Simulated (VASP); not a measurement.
Wanted: the native input for a VASP 6.6.1 run.

```yaml
Task: relaxation of cell and atoms
Functional: PBE
Potentials_or_basis: VASP PAW PBE potentials, release 64 (Y_sv, Be, N)
Cutoff: 600 eV
k_mesh: 10 × 10 × 6
Occupations: gaussian, width 0.1 eV
Spin: no spin polarisation
Dipole_correction: no
Further_INCAR_settings: ALGO = Normal; EDIFF = 1e-06; IBRION = 2; EDIFFG = -0.01; NSW = 100; ISIF = 3
```

The structure of Y2Be2N lies in POSCAR:

```
Y2Be2N
1.0
    3.9538027609      0.0000000000      0.0000000000
    0.0000000000      3.9538027609      0.0000000000
    0.0000000000      0.0000000000      8.0003399803
Y Be N
2 2 1
Direct
    0.0000000000      0.0000000000      0.2529939171
    0.0000000000      0.0000000000      0.7470060829
    0.5000000000      0.5000000000      0.1266074825
    0.5000000000      0.5000000000      0.8733925175
    0.0000000000      0.0000000000      0.5000000000
```

The cell was generated, and may not be a known phase.

These files were run (other wordings do the same):

INCAR

```
SYSTEM = Y2Be2N
PREC = Accurate ; ENCUT = 600
EDIFF = 1E-6 ; ISMEAR = 0
SIGMA = 0.1 ; LREAL = .False.
LASPH = .True. ; NELM = 60
ALGO = Normal ; ISIF = 3
LWAVE = .False. ; LCHARG = .False.
GGA = PE ; IBRION = 2
NSW = 100 ; EDIFFG = -0.01
```

KPOINTS

```
regular mesh
0
Gamma
  10 10 6
  0 0 0
```

Potentials or basis: VASP PAW PBE potentials, release 64 (Y_sv, Be, N).

Launch:

```sh
$ cat potpaw_PBE.64/Y_sv/POTCAR potpaw_PBE.64/Be/POTCAR potpaw_PBE.64/N/POTCAR > POTCAR
$ mpirun -np 1 vasp_std > vasp.out
```

It gave:

```json
{"Relaxed volume": "24.55 Å³/atom", "Relaxed cell": "a = 4.060 Å, b = 4.060 Å, c = 7.448 Å, α = 90.00°, β = 90.00°, γ = 90.00°", "Space group after relaxing (to 0.1 Å)": "P4/mmm (No. 123)", "Energy gained by relaxing": "18.2 meV/atom", "Ionic steps": "33", "Pressure after relaxing": "0.0 GPa", "Band gap on the k mesh": "zero (an odd number of electrons rules out a gap without spin polarisation)"}
```

Run time: 51 min on 1 thread of Intel(R) Xeon(R) Platinum 8488C (Sapphire Rapids), on a shared host, peak memory 0.51 GiB.
